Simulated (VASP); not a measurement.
# C (Fmmm) in VASP: notebook, part 2 of 2

VASP 6.6.1. The steps go on from the part before.

## 4. Single point, PBE+D3(BJ) (atoms shifted along a free coordinate)

The input, INCAR:

```
PREC = Accurate
ENCUT = 520
EDIFF = 1E-6
ISMEAR = 0
SIGMA = 0.03
LREAL = False
LASPH = True
NELM = 60
ALGO = Normal
ISIF = 2
LWAVE = False
LCHARG = True
GGA = PE
IVDW = 12
LELF = True
LVHAR = True
NBANDS = 11
```

The input, KPOINTS:

```
regular mesh
0
Gamma
  16 16 16
```

The input, POSCAR:

```
C
1.0
    0.0000000000      2.1341012763      3.3978816909
    1.2327815012      0.0000000000      3.3978816909
    1.2327815012      2.1341012763      0.0000000000
C
2
Direct
    0.2018401999      0.7981598001      0.2018401999
    0.7981598001      0.2018401999      0.7981598001
```

Potentials or basis: VASP PAW PBE potentials, release 64 (C).

Launch:

```console
$ cat potpaw_PBE.64/C/POTCAR > POTCAR
$ mpirun -np 1 vasp_std > vasp.out
```

OUTCAR:

```text
PREC = Accurate
   ENCUT = 520
   EDIFF = 1E-6
   ISMEAR = 0
   LREAL = False
   LASPH = True
   NELM = 60
   ISIF = 2
   GGA = PE
   IVDW = 12
 IVDW          = 12

 ion  position               nearest neighbor table
   1  0.202  0.798  0.202-   2 1.30   2 1.30   2 1.72
   2  0.798  0.202  0.798-   1 1.30   1 1.30   1 1.72

  LATTYP: Found a face centered orthorhombic cell.
 ALAT       =     2.4655630024
 B/A-ratio  =     1.7311269468
 C/A-ratio  =     2.7562724518

  Lattice vectors:

 A1 = (   0.0000000000,   2.1341012763,   3.3978816909)
 A2 = (   1.2327815012,   0.0000000000,   3.3978816909)
 A3 = (   1.2327815012,   2.1341012763,   0.0000000000)

Analysis of symmetry for initial positions (statically):
=====================================================================
 Subroutine PRICEL returns:
 Original cell was already a primitive cell.

 Routine SETGRP: Setting up the symmetry group for a
 face centered orthorhombic supercell.

 Subroutine GETGRP returns: Found  8 space group operations
 (whereof  8 operations were pure point group operations)
 out of a pool of  8 trial point group operations.

The static configuration has the point symmetry D_2h.

Analysis of symmetry for dynamics (positions and initial velocities):
=====================================================================
 Subroutine PRICEL returns:
 Original cell was already a primitive cell.

 Routine SETGRP: Setting up the symmetry group for a
 face centered orthorhombic supercell.

 Subroutine GETGRP returns: Found  8 space group operations
 (whereof  8 operations were pure point group operations)
 out of a pool of  8 trial point group operations.

The dynamic configuration has the point symmetry D_2h.

 Subroutine INISYM returns: Found  8 space group operations
 (whereof  8 operations are pure point group operations),
 and found     1 'primitive' translations

----------------------------------------------------------------------------------------

                                     Primitive cell

  volume of cell :      17.8788

  direct lattice vectors                    reciprocal lattice vectors
     0.000000000  2.134101276  3.397881691    -0.405586878  0.234290662  0.147150503
     1.232781501  0.000000000  3.397881691     0.405586878 -0.234290662  0.147150503
     1.232781501  2.134101276  0.000000000     0.405586878  0.234290662 -0.147150503

  length of vectors
     4.012479064  3.614602359  2.464576736     0.490964459  0.490964459  0.490964459

  position of ions in fractional coordinates (direct lattice)
     0.201840200  0.798159800  0.201840200
     0.798159800  0.201840200  0.798159800

  ion indices of the primitive-cell ions
   primitive index   ion index
                 1           1
                 2           2

----------------------------------------------------------------------------------------

 KPOINTS: regular mesh

Automatic generation of k-mesh.
 Grid dimensions read from file:
 generate k-points for:   16   16   16

 Generating k-lattice:

  Cartesian coordinates                     Fractional coordinates (reciprocal lattice)
    -0.025349180  0.014643166  0.009196906     0.062500000  0.000000000  0.000000000
     0.025349180 -0.014643166  0.009196906     0.000000000  0.062500000  0.000000000
[... 39 lines left out ...]
 [... further k-points ...]
   k-points           NKPTS =    621   k-points in BZ     NKDIM =    621   number of bands    NBANDS=     11
   number of dos      NEDOS =    301   number of ions     NIONS =      2
   total plane-waves  NPLWV =  15120
   dimension x,y,z NGX =    30 NGY =   28 NGZ =   18
   dimension x,y,z NGXF=    60 NGYF=   56 NGZF=   36
   ions per type =               2
   NGX,Y,Z   is equivalent  to a cutoff of  12.43, 12.88, 12.14 a.u.
   NGXF,Y,Z  is equivalent  to a cutoff of  24.86, 25.76, 24.28 a.u.
 SYSTEM =  unknown system
   PREC   = accura    normal or accurate (medium, high low for compatibility)
   ISTART =      0    job   : 0-new  1-cont  2-samecut
   ICHARG =      2    charge: 1-file 2-atom 10-const
   ISPIN  =      1    spin polarized calculation?
   LNONCOLLINEAR =      F non collinear calculations
   LSORBIT =      F    spin-orbit coupling
   LASPH  =      T    aspherical Exc in radial PAW
   ENCUT  =  520.0 eV  38.22 Ry    6.18 a.u.   7.46  6.72  4.58*2*pi/ulx,y,z
   NELM   =     60;   NELMIN=  2; NELMDL= -5     # of ELM steps
   EDIFF  = 0.1E-05   stopping-criterion for ELM
   LREAL  =      F    real-space projection
   EDIFFG = 0.1E-04   stopping-criterion for IOM
   NSW    =      0    number of steps for IOM
   IBRION =     -1    ionic relax: 0-MD 1-quasi-New 2-CG
   NFREE  =      0    steps in history (QN), initial steepest desc. (CG)
   ISIF   =      2    stress and relaxation
   ISYM   =      2    0-nonsym 1-usesym 2-fastsym
   POTIM  = 0.5000    time-step for ionic-motion
   TEBEG  =    0.0;   TEEND  =   0.0 temperature during run
   PSTRESS=    0.0 pullay stress
   NELECT =       8.0000    total number of electrons
   NUPDOWN=      -1.0000    fix difference up-down
   EMIN   =  10.00;   EMAX   =-10.00  energy-range for DOS
   EFERMI =   0.00;   METHOD = LEGACY
   ISMEAR =     0;   SIGMA  =   0.03  broadening in eV -4-tet -1-fermi 0-gaus
   EFERMI_NEDOS =   21; number of points for ismear=-14 and -15
   IALGO  =     38    algorithm
   IMIX   =      4    mixing-type and parameters
     AMIX     =   0.40;   BMIX     =  1.00
     AMIX_MAG =   1.60;   BMIX_MAG =  1.00
  volume/ion in A,a.u.               =       8.94        60.33
  Fermi-wavevector in a.u.,A,eV,Ry     =   1.252156  2.366231 21.332495  1.567894
  Thomas-Fermi vector in A             =   2.386069
   LORBIT       =      0    0 simple, 1 ext, 2 COOP (PROOUT), +10 PAW based schemes
   GGA     = PE    functional components
   LHFCALC =     F    Hartree Fock is set to
   AEXX    =    0.0000 exact exchange contribution
   IVDW    =    12    specifies the selected vdW correction
   LEPSILON=     F    determine dielectric tensor
   LRPA    =     F    only Hartree local field effects (RPA)
 non-spin polarized calculation
 Gauss-broadening in eV      SIGMA  =   0.03
  energy-cutoff  :      520.00
  volume of cell :       17.88
 maximum number of plane-waves:       499
 NGX is ok and might be reduce to    30

 number of electron       8.0000000 magnetization

 Free energy of the ion-electron system (eV)
  ---------------------------------------------------
  ext. energy  EPLUGINS =         0.00000000
  ---------------------------------------------------
  free energy    TOTEN  =       -16.72165066 eV

  energy without entropy =      -16.72142555  energy(sigma->0) =      -16.72153810

 E-fermi :   4.8017     XC(G=0): -10.2067

 val. band max:        4.8000256076   @ k =   0.3750  -0.2500   0.2500
 cond. band min:       4.8083486328   @ k =  -0.2500   0.1875   0.0625
 fundamental gap:      0.0083230252
 Fermi energy:         4.8017070160

 k-point     1 :       0.0000    0.0000    0.0000
  band No.  band energies     occupation
      1     -15.2532      2.00000
      2      -2.5839      2.00000
      3      -2.3360      2.00000
      4       6.5090      0.00000
      5       7.4754      0.00000
      6       8.8772      0.00000
      7      16.2998      0.00000
      8      17.3063      0.00000
      9      18.8424      0.00000
     10      25.8166      0.00000
     11      29.0459      0.00000
[... 309 lines left out ...]
 k-point    24 :      -0.0625    0.0625    0.0000
  band No.  band energies     occupation
      1     -14.8995      2.00000
      2      -3.2576      2.00000
      3      -1.8957      2.00000
      4       4.5719      2.00000
      5       8.5667      0.00000
      6       9.4111      0.00000
      7      14.6556      0.00000
      8      17.8884      0.00000
      9      19.5759      0.00000
     10      27.4087      0.00000
     11      27.7922      0.00000

 [... further k-points ...]

------------------------ aborting loop because EDIFF is reached ----------------------------------------

 Edisp (eV)   -0.31412

 E8    (eV) :    -0.0888

  FORCE on cell =-STRESS in cart. coord.  units (eV):
  Direction    XX          YY          ZZ          XY          YZ          ZX
  --------------------------------------------------------------------------------------
  -------------------------------------------------------------------------------------
  Total       7.05858     1.62844    -0.04777     0.00000     0.00000     0.00000
  in kB     632.54056   145.92917    -4.28074     0.00000     0.00000     0.00000
  external pressure =      258.06 kB  Pullay stress =        0.00 kB

 VOLUME and BASIS-vectors are now :
 -----------------------------------------------------------------------------
  energy-cutoff  :      520.00
  volume of cell :       17.88
      direct lattice vectors                 reciprocal lattice vectors
     0.000000000  2.134101276  3.397881691    -0.405586878  0.234290662  0.147150503
     1.232781501  0.000000000  3.397881691     0.405586878 -0.234290662  0.147150503
     1.232781501  2.134101276  0.000000000     0.405586878  0.234290662 -0.147150503

 POSITION                                       TOTAL-FORCE (eV/Angst)
 -----------------------------------------------------------------------------------
      1.23278      0.86149      3.39788         0.000000     -8.061106      0.000000
      1.23278      3.40671      3.39788         0.000000      8.061106      0.000000
 -----------------------------------------------------------------------------------
    total drift:                                0.000000      0.000000      0.000000

  FREE ENERGIE OF THE ION-ELECTRON SYSTEM (eV)
  ---------------------------------------------------
  free  energy   TOTEN  =       -17.0357700673 eV

  energy  without entropy=      -17.0355449638  energy(sigma->0) =      -17.03565752
```

Wall time 64 s (1 thread of Intel Xeon 6975P-C (Granite Rapids), shared host); peak memory 0.22 GiB.

Results:

```yaml
Free_energy: -17.0358 eV
Pressure: 25.8 GPa
Largest_force: 8.061 eV/Å
Band_gap_on_the_k_mesh: zero (bands 4 and 5 overlap by 2.18 eV)
Dispersion_energy_per_atom: -0.157 eV
```

Forces in eV/Å, atoms in the order of the input:
```
C    0.000 -8.061  0.000
C    0.000  8.061  0.000
```

Stress tensor (GPa, compression positive):
```
63.25  0.00  0.00
 0.00 14.59  0.00
 0.00  0.00 -0.43
```

Caveat: the cell differs from its parent crystal (atoms shifted along a free coordinate); the stress differs along the axes, from -0 to 63 GPa; forces of over 1 eV/Å act on the atoms, so gaps and moduli don't describe the material at rest.

## 5. Single point, PBE+D3(BJ) (atoms shifted along a free coordinate)

The input, INCAR:

```
PREC     = Accurate       # precision mode
ENCUT    = 520            # plane-wave cutoff, eV
EDIFF    = 1E-6           # SCF threshold, eV
ISMEAR   = 0              # smearing method
SIGMA    = 0.03           # smearing width, eV
LREAL    = False          # projectors in reciprocal space
LASPH    = True           # aspherical terms in the spheres
NELM     = 80             # most SCF steps
ALGO     = Normal         # electronic algorithm
ISIF     = 2              # what is computed and relaxed
LWAVE    = False          # write WAVECAR
LCHARG   = False          # write CHGCAR
GGA      = PE             # functional
IVDW     = 12             # dispersion correction
NBANDS   = 11             # bands
```

KPOINTS is that of step 4.

The input, POSCAR:

```
C
1.0
    0.0000000000      2.1341012763      3.3978816909
    1.2327815012      0.0000000000      3.3978816909
    1.2327815012      2.1341012763      0.0000000000
C
2
Direct
    0.1842684003      0.8157315997      0.1842684003
    0.8157315997      0.1842684003      0.8157315997
```

Potentials or basis: VASP PAW PBE potentials, release 64 (C).

Launch:

```console
$ cat potpaw_PBE.64/C/POTCAR > POTCAR
$ mpirun -np 1 vasp_std > vasp.out
```

OUTCAR:

```text
PREC = Accurate
   ENCUT = 520
   EDIFF = 1E-6
   ISMEAR = 0
   LREAL = False
   LASPH = True
   NELM = 80
   ISIF = 2
   GGA = PE
   IVDW = 12
 IVDW          = 12

 ion  position               nearest neighbor table
   1  0.184  0.816  0.184-   2 1.35   2 1.35   2 1.57
   2  0.816  0.184  0.816-   1 1.35   1 1.35   1 1.57

  LATTYP: Found a face centered orthorhombic cell.
 ALAT       =     2.4655630024
 B/A-ratio  =     1.7311269468
 C/A-ratio  =     2.7562724518

  Lattice vectors:

 A1 = (   0.0000000000,   2.1341012763,   3.3978816909)
 A2 = (   1.2327815012,   0.0000000000,   3.3978816909)
 A3 = (   1.2327815012,   2.1341012763,   0.0000000000)

Analysis of symmetry for initial positions (statically):
=====================================================================
 Subroutine PRICEL returns:
 Original cell was already a primitive cell.

 Routine SETGRP: Setting up the symmetry group for a
 face centered orthorhombic supercell.

 Subroutine GETGRP returns: Found  8 space group operations
 (whereof  8 operations were pure point group operations)
 out of a pool of  8 trial point group operations.

The static configuration has the point symmetry D_2h.

Analysis of symmetry for dynamics (positions and initial velocities):
=====================================================================
 Subroutine PRICEL returns:
 Original cell was already a primitive cell.

 Routine SETGRP: Setting up the symmetry group for a
 face centered orthorhombic supercell.

 Subroutine GETGRP returns: Found  8 space group operations
 (whereof  8 operations were pure point group operations)
 out of a pool of  8 trial point group operations.

The dynamic configuration has the point symmetry D_2h.

 Subroutine INISYM returns: Found  8 space group operations
 (whereof  8 operations are pure point group operations),
 and found     1 'primitive' translations

----------------------------------------------------------------------------------------

[... 121 lines left out ...]
   LEPSILON=     F    determine dielectric tensor
   LRPA    =     F    only Hartree local field effects (RPA)
 non-spin polarized calculation
 Gauss-broadening in eV      SIGMA  =   0.03
  energy-cutoff  :      520.00
  volume of cell :       17.88
 maximum number of plane-waves:       499
 NGX is ok and might be reduce to    30

 number of electron       8.0000000 magnetization

 Free energy of the ion-electron system (eV)
  ---------------------------------------------------
  ext. energy  EPLUGINS =         0.00000000
  ---------------------------------------------------
  free energy    TOTEN  =       -17.89251414 eV

  energy without entropy =      -17.89249936  energy(sigma->0) =      -17.89250675

 E-fermi :   4.4757     XC(G=0): -10.2206

 val. band max:        4.4488117392   @ k =  -0.3125  -0.0000   0.3125
 cond. band min:       4.5026274140   @ k =  -0.3125  -0.0000   0.3125
 fundamental gap:      0.0538156748
 Fermi energy:         4.4757195757

 k-point     1 :       0.0000    0.0000    0.0000
  band No.  band energies     occupation
      1     -15.1094      2.00000
      2      -2.1262      2.00000
      3      -0.6031      2.00000
      4       3.9866      2.00000
      5       8.7701      0.00000
      6       9.9938      0.00000
      7      15.9693      0.00000
      8      16.0703      0.00000
      9      17.3068      0.00000
     10      26.8567      0.00000
     11      29.6790      0.00000
[... 309 lines left out ...]
 k-point    24 :      -0.0625    0.0625    0.0000
  band No.  band energies     occupation
      1     -14.7448      2.00000
      2      -1.6923      2.00000
      3      -1.5270      2.00000
      4       2.7715      2.00000
      5       9.1990      0.00000
      6      10.9091      0.00000
      7      14.6079      0.00000
      8      16.5305      0.00000
      9      18.1569      0.00000
     10      27.5593      0.00000
     11      28.1100      0.00000

 [... further k-points ...]

------------------------ aborting loop because EDIFF is reached ----------------------------------------

 Edisp (eV)   -0.30875

 E8    (eV) :    -0.0873

  FORCE on cell =-STRESS in cart. coord.  units (eV):
  Direction    XX          YY          ZZ          XY          YZ          ZX
  --------------------------------------------------------------------------------------
  -------------------------------------------------------------------------------------
  Total       3.06709    -0.13157    -0.02325     0.00000     0.00000     0.00000
  in kB     274.85130   -11.79031    -2.08357     0.00000     0.00000     0.00000
  external pressure =       86.99 kB  Pullay stress =        0.00 kB

 VOLUME and BASIS-vectors are now :
 -----------------------------------------------------------------------------
  energy-cutoff  :      520.00
  volume of cell :       17.88
      direct lattice vectors                 reciprocal lattice vectors
     0.000000000  2.134101276  3.397881691    -0.405586878  0.234290662  0.147150503
     1.232781501  0.000000000  3.397881691     0.405586878 -0.234290662  0.147150503
     1.232781501  2.134101276  0.000000000     0.405586878  0.234290662 -0.147150503

 POSITION                                       TOTAL-FORCE (eV/Angst)
 -----------------------------------------------------------------------------------
      1.23278      0.78649      3.39788         0.000000     -6.560656      0.000000
      1.23278      3.48171      3.39788         0.000000      6.560656      0.000000
 -----------------------------------------------------------------------------------
    total drift:                               -0.000000     -0.000000     -0.000000

  FREE ENERGIE OF THE ION-ELECTRON SYSTEM (eV)
  ---------------------------------------------------
  free  energy   TOTEN  =       -18.2012605352 eV

  energy  without entropy=      -18.2012457477  energy(sigma->0) =      -18.20125314
```

OSZICAR:

```text
N       E                     dE             d eps       ncg     rms          rms(c)
DAV:   1     0.166608724166E+01    0.16661E+01   -0.41994E+03 13964   0.650E+02
DAV:   2    -0.187315218221E+02   -0.20398E+02   -0.19733E+02 18171   0.122E+02
DAV:   3    -0.191754271192E+02   -0.44391E+00   -0.44309E+00 17017   0.146E+01
DAV:   4    -0.191771521897E+02   -0.17251E-02   -0.17249E-02 15848   0.112E+00
DAV:   5    -0.191771596354E+02   -0.74458E-05   -0.74458E-05 17282   0.667E-02    0.656E+00
DAV:   6    -0.181948222371E+02    0.98234E+00   -0.83224E-01 15663   0.545E+00    0.380E+00
DAV:   7    -0.178885795085E+02    0.30624E+00   -0.92141E-01 16108   0.580E+00    0.109E+00
DAV:   8    -0.178927131507E+02   -0.41336E-02   -0.24713E-02 15142   0.102E+00    0.126E-01
DAV:   9    -0.178924306210E+02    0.28253E-03   -0.75615E-04 16665   0.182E-01    0.600E-02
DAV:  10    -0.178925088170E+02   -0.78196E-04   -0.13423E-04 15341   0.830E-02    0.302E-02
DAV:  11    -0.178925138319E+02   -0.50148E-05   -0.98652E-06 16579   0.206E-02    0.334E-03
DAV:  12    -0.178925141436E+02   -0.31168E-06   -0.67200E-07 15287   0.640E-03
   1 F= -.18201261E+02 E0= -.18201253E+02  d E =-.147875E-04
```

It took 52 s on 1 thread of Intel Xeon 6975P-C (Granite Rapids), shared host; peak memory 0.22 GiB.

Results:

* Free energy: -18.2013 eV
* Pressure: 8.7 GPa
* Largest force: 6.561 eV/Å
* Dispersion energy per atom: -0.154 eV

Forces in eV/Å, atoms in the order of the input:
```
C    0.000 -6.561  0.000
C    0.000  6.561  0.000
```

Caveat: the cell differs from its parent crystal (atoms shifted along a free coordinate); the stress differs along the axes, from -1 to 27 GPa; forces of over 1 eV/Å act on the atoms, so gaps and moduli don't describe the material at rest.

## 6. Overview

```csv
cell,gap on the mesh (eV),pressure (GPa),largest force (eV/Å)
"a = 3.986, b = 3.590, c = 2.448 Å, angles 80.2, 62.6, 37.2°, 2 atoms, atomic positions A",-,8.9,3.82
"a = 3.986, b = 3.590, c = 2.448 Å, angles 80.2, 62.6, 37.2°, 2 atoms, atomic positions B",none,36.1,16.56
"a = 4.012, b = 3.615, c = 2.465 Å, angles 80.2, 62.6, 37.2°, 2 atoms, atomic positions C",none,25.8,8.06
"a = 4.012, b = 3.615, c = 2.465 Å, angles 80.2, 62.6, 37.2°, 2 atoms, atomic positions D",-,8.7,6.56
```

Alike in all rows: task single point; level PBE+D3(BJ); potentials or basis VASP PAW PBE potentials, release 64 (C); no spin polarisation; k mesh 16 × 16 × 16; cutoff (eV) 520; smearing gaussian 0.03 eV.

Caveats: forces of over 1 eV/Å act on the atoms, so gaps and moduli don't describe the material at rest; the stress differs along the axes, from 0 to 22 GPa (at least some runs); the stress differs along the axes, from -1 to 102 GPa (at least some runs); the stress differs along the axes, from -0 to 63 GPa (at least some runs); the stress differs along the axes, from -1 to 27 GPa (at least some runs).

Total energies depend on the potentials used, so only differences within one code and one set of settings carry meaning.
